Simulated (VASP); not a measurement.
# CdTe (F-43m) in VASP: further runs, part 2 of 2

VASP 6.6.1.

**3. Single point, RPBE**

This run uses another cell than the first one, of 37.93 Å³/atom, 1.046 times its volume.

Input file INCAR:

```
SYSTEM = CdTe
PREC = Accurate
ENCUT = 520
EDIFF = 1E-6
ISMEAR = 0
SIGMA = 0.02
LREAL = .FALSE.
LASPH = .TRUE.
NELM = 100
ALGO = Normal
ISIF = 2
LWAVE = .FALSE.
LCHARG = .TRUE.
GGA = RP
LELF = .TRUE.
LVHAR = .TRUE.
NBANDS = 16
```

Input file KPOINTS:

```
Automatic mesh
0
G
  8 8 8
  0 0 0
```

Input file POSCAR:

```
CdTe
1.0
    0.0000000000      3.3598358409      3.3598358409
    3.3598358409      0.0000000000      3.3598358409
    3.3598358409      3.3598358409      0.0000000000
Cd Te
1 1
Direct
    0.0000000000      0.0000000000      0.0000000000
    0.7500000000      0.7500000000      0.7500000000
```

Potentials or basis: VASP PAW PBE potentials, release 64 (Cd, Te).

Started as:

```sh
$ cat potpaw_PBE.64/Cd/POTCAR potpaw_PBE.64/Te/POTCAR > POTCAR
$ mpirun -np 1 vasp_std > vasp.out
```

It took 42 s on 1 thread of Intel Xeon 6975P-C, shared host; peak memory 0.22 GiB.

Results (log left out):

```yaml
Free_energy: -4.1935 eV
Pressure: 0.1 GPa
Band_gap_on_the_k_mesh: 0.60 eV, direct
```

Levels at points of the mesh, in eV from the valence-band top:
| k point | band 6 | band 7 | band 8 | band 9 | band 10 | band 11 | band 12 | band 13 |
| --- | --- | --- | --- | --- | --- | --- | --- | --- |
| (0.00, 0.00, 0.00) | -7.80 | 0.00 | 0.00 | 0.00 | 0.60 | 4.72 | 4.72 | 4.72 |
| (0.50, 0.00, 0.00) | -7.52 | -3.79 | -0.62 | -0.62 | 1.82 | 5.29 | 5.29 | 7.15 |
| (0.50, 0.50, 0.00) | -7.41 | -3.76 | -1.50 | -1.50 | 2.75 | 3.00 | 8.49 | 8.67 |

Caveat: the PAW data sets were made with another functional, which shifts forces and pressure a little; spin-orbit coupling is left out, which moves the levels of the heavy elements.

**4. Relaxation of cell and atoms, PBE**

This run uses another cell than the first one, of 35.36 Å³/atom, 0.975 times its volume.

Input file INCAR:

```
PREC = Accurate ; ENCUT = 600
EDIFF = 1E-6 ; ISMEAR = 0
SIGMA = 0.02 ; LREAL = F
LASPH = T ; NELM = 100
ALGO = Normal ; ISIF = 3
LWAVE = F ; LCHARG = F
GGA = PE ; IBRION = 2
NSW = 100 ; EDIFFG = -0.005
```

Input file KPOINTS:

```
regular mesh
0
Gamma
  8 8 8
```

Input file POSCAR:

```
CdTe
1.0
    0.0000000000      3.2821135600      3.2821135600
    3.2821135600      0.0000000000      3.2821135600
    3.2821135600      3.2821135600      0.0000000000
Cd Te
1 1
Direct
    0.0000000000      0.0000000000      0.0000000000
    0.7500000000      0.7500000000      0.7500000000
```

Started as:

```sh
$ cat potpaw_PBE.64/Cd/POTCAR potpaw_PBE.64/Te/POTCAR > POTCAR
$ mpirun -np 1 vasp_std > vasp.out
```

It used 86 s of CPU time on 1 thread of Intel Xeon 6975P-C, with other jobs on the host.

Results (log left out):

| Item | Value |
| --- | --- |
| Free energy | -4.8114 eV |
| Relaxed volume | 36.31 Å³/atom |
| Relaxed cell | a = 4.683 Å, b = 4.683 Å, c = 4.683 Å, α = 60.00°, β = 60.00°, γ = 60.00° |
| Space group after relaxing (to 0.05 Å) | F-43m (No. 216) |
| Energy gained by relaxing | 2.9 meV/atom |
| Ionic steps | 3 |
| Pressure after relaxing | 0.0 GPa |
| Band gap on the k mesh | 0.58 eV, direct |

The path:
```csv
step,energy change (eV),largest force (eV/Å),pressure (GPa),volume (Å³)
1,0.0000,0.0000,1.00,70.71
2,-0.0056,0.0000,-0.18,72.99
3,-0.0058,0.0000,0.00,72.61
```

Final structure:
```
Cd Te
1.0
     0.00000    3.31125    3.31125
     3.31125    0.00000    3.31125
     3.31125    3.31125    0.00000
Cd Te
1 1
Cartesian
  0.0000 0.0000 0.0000
  4.9669 4.9669 4.9669
```

Levels at points of the mesh, in eV from the valence-band top:
| k point | band 6 | band 7 | band 8 | band 9 | band 10 | band 11 | band 12 | band 13 |
| --- | --- | --- | --- | --- | --- | --- | --- | --- |
| (0.00, 0.00, 0.00) | -7.87 | 0.00 | 0.00 | 0.00 | 0.58 | 4.64 | 4.64 | 4.64 |
| (0.50, 0.00, 0.00) | -7.57 | -4.07 | -0.68 | -0.68 | 1.75 | 5.21 | 5.21 | 7.01 |
| (0.50, 0.50, 0.00) | -7.45 | -4.00 | -1.65 | -1.65 | 2.67 | 2.75 | 8.50 | 8.80 |

Caveat: spin-orbit coupling is left out, which moves the levels of the heavy elements. A hybrid or GW would open this gap; PBE tends to underestimate it.

**5. Relaxation of cell and atoms, RPBE**

This run uses another cell than the first one, of 35.36 Å³/atom, 0.975 times its volume.

Input file INCAR:

```
SYSTEM = CdTe
  ALGO = Normal
  EDIFF = 1E-6
  EDIFFG = -0.005
  ENCUT = 600
  GGA = RP
  IBRION = 2
  ISIF = 3
  ISMEAR = 0
  LASPH = .True.
  LCHARG = .False.
  LREAL = .False.
  LWAVE = .False.
  NELM = 60
  NSW = 100
  PREC = Accurate
  SIGMA = 0.02
```

Input file KPOINTS:

```
k-points
0
Gamma
  8 8 8
  0 0 0
```

POSCAR is that of step 4.

Potentials or basis: VASP PAW PBE potentials, release 64 (Cd, Te).

Started as:

```sh
$ cat potpaw_PBE.64/Cd/POTCAR potpaw_PBE.64/Te/POTCAR > POTCAR
$ mpirun -np 1 vasp_std > vasp.out
```

OUTCAR:

```text
SYSTEM = CdTe
   EDIFF = 1E-6
   EDIFFG = -0.005
   ENCUT = 600
   GGA = RP
   IBRION = 2
   ISIF = 3
   ISMEAR = 0
   LASPH = .True.
   LREAL = .False.
   NELM = 60
   NSW = 100
   PREC = Accurate

 ion  position               nearest neighbor table
   1  0.000  0.000  0.000-   2 2.84   2 2.84   2 2.84   2 2.84
   2  0.750  0.750  0.750-   1 2.84   1 2.84   1 2.84   1 2.84

  LATTYP: Found a face centered cubic cell.
 ALAT       =     6.5642271200

  Lattice vectors:

 A1 = (   0.0000000000,   3.2821135600,   3.2821135600)
 A2 = (   3.2821135600,   0.0000000000,   3.2821135600)
 A3 = (   3.2821135600,   3.2821135600,   0.0000000000)

Analysis of symmetry for initial positions (statically):
=====================================================================
 Subroutine PRICEL returns:
 Original cell was already a primitive cell.

[... 259 lines left out ...]

 k-point     1 :       0.0000    0.0000    0.0000
  band No.  band energies     occupation
      1      -9.0248      2.00000
      2      -6.4448      2.00000
      3      -6.4448      2.00000
      4      -6.4448      2.00000
      5      -6.2592      2.00000
      6      -6.2592      2.00000
      7       1.5375      2.00000
      8       1.5375      2.00000
      9       1.5375      2.00000
     10       2.1320      0.00000
     11       6.2613      0.00000
     12       6.2613      0.00000
     13       6.2613      0.00000
[... 354 lines left out ...]
  band No.  band energies     occupation
      1      -8.6882      2.00000
      2      -6.3808      2.00000
      3      -6.3730      2.00000
      4      -6.2681      2.00000
      5      -6.2542      2.00000
      6      -5.9095      2.00000
      7      -2.1206      2.00000
      8      -0.1398      2.00000
      9       0.5303      2.00000
     10       4.5958      0.00000
     11       6.3707      0.00000
     12       7.4370      0.00000
     13       8.5556      0.00000

 [... further k-points ...]
[... 5 lines left out ...]
  --------------------------------------------------------------------------------------
  -------------------------------------------------------------------------------------
  Total        0.0037114      0.0037114      0.0037114     -0.0000000      0.0000000     -0.0000000
  in kB        0.0783085      0.0783085      0.0783085     -0.0000000      0.0000000     -0.0000000
  external PRESSURE =       0.0783085 kB  Pullay stress =       0.0000000 kB
[... 17 lines left out ...]
  FREE ENERGIE OF THE ION-ELECTRON SYSTEM (eV)
  ---------------------------------------------------
  free  energy   TOTEN  =        -4.1921568851 eV

  energy  without entropy=       -4.1921568851  energy(sigma->0) =       -4.19215689

 reached required accuracy - stopping structural energy minimisation
```

It used 93 s of CPU time on 1 thread of Intel Xeon 6975P-C, on a shared host.

What came out:

```
Free energy                            : -4.1922 eV
Relaxed volume                         : 37.97 Å³/atom
Relaxed cell                           : a = 4.753 Å, b = 4.753 Å, c = 4.753 Å, α = 60.00°, β = 60.00°, γ = 60.00°
Space group after relaxing (to 0.05 Å) : F-43m (No. 216)
Energy gained by relaxing              : 19.6 meV/atom
Ionic steps                            : 3
Pressure after relaxing                : 0.0 GPa
Band gap on the k mesh                 : 0.59 eV, direct
```

Step by step:
```tsv
step	energy change (eV)	largest force (eV/Å)	pressure (GPa)	volume (Å³)
1	0.0000	0.0000	2.58	70.71
2	-0.0385	0.0000	-0.29	76.70
3	-0.0392	0.0000	0.01	75.94
```

Final structure:
```cif
data_structure
_symmetry_space_group_name_H-M 'P 1'
_symmetry_Int_Tables_number 1
_cell_length_a 4.7532
_cell_length_b 4.7532
_cell_length_c 4.7532
_cell_angle_alpha 60.000
_cell_angle_beta 60.000
_cell_angle_gamma 60.000
_cell_volume 75.94
loop_
_atom_site_label
_atom_site_type_symbol
_atom_site_fract_x
_atom_site_fract_y
_atom_site_fract_z
_atom_site_occupancy
Cd1 Cd 0.00000 0.00000 0.00000 1
Te1 Te 0.75000 0.75000 0.75000 1
```

Caveat: the PAW data sets were made with another functional, which shifts forces and pressure a little; spin-orbit coupling is left out, which moves the levels of the heavy elements.

**6. The runs side by side**

| task | level | cell | cutoff (eV) | gap on the mesh (eV) | pressure (GPa) | relaxed volume (Å³/atom) |
| --- | --- | --- | --- | --- | --- | --- |
| single point | PBE | a = 4.681 Å, angles 60.0°, 2 atoms | 520 | 0.58 | 0.1 | - |
| single point | RPBE | a = 4.752 Å, angles 60.0°, 2 atoms | 520 | 0.60 | 0.1 | - |
| relaxation of cell and atoms | PBE | relaxed from a = 4.642 Å, angles 60.0°, 2 atoms | 600 | 0.58 | 0.0 | 36.31 |
| relaxation of cell and atoms | RPBE | relaxed from a = 4.642 Å, angles 60.0°, 2 atoms | 600 | 0.59 | 0.0 | 37.97 |

Alike in all rows: potentials or basis VASP PAW PBE potentials, release 64 (Cd, Te); no spin polarisation; k mesh 8 × 8 × 8; smearing gaussian 0.02 eV.

Caveats: spin-orbit coupling is left out, which moves the levels of the heavy elements; the PAW data sets were made with another functional, which shifts forces and pressure a little (some runs).

Absolute energies hang on the potentials; compare differences alone.
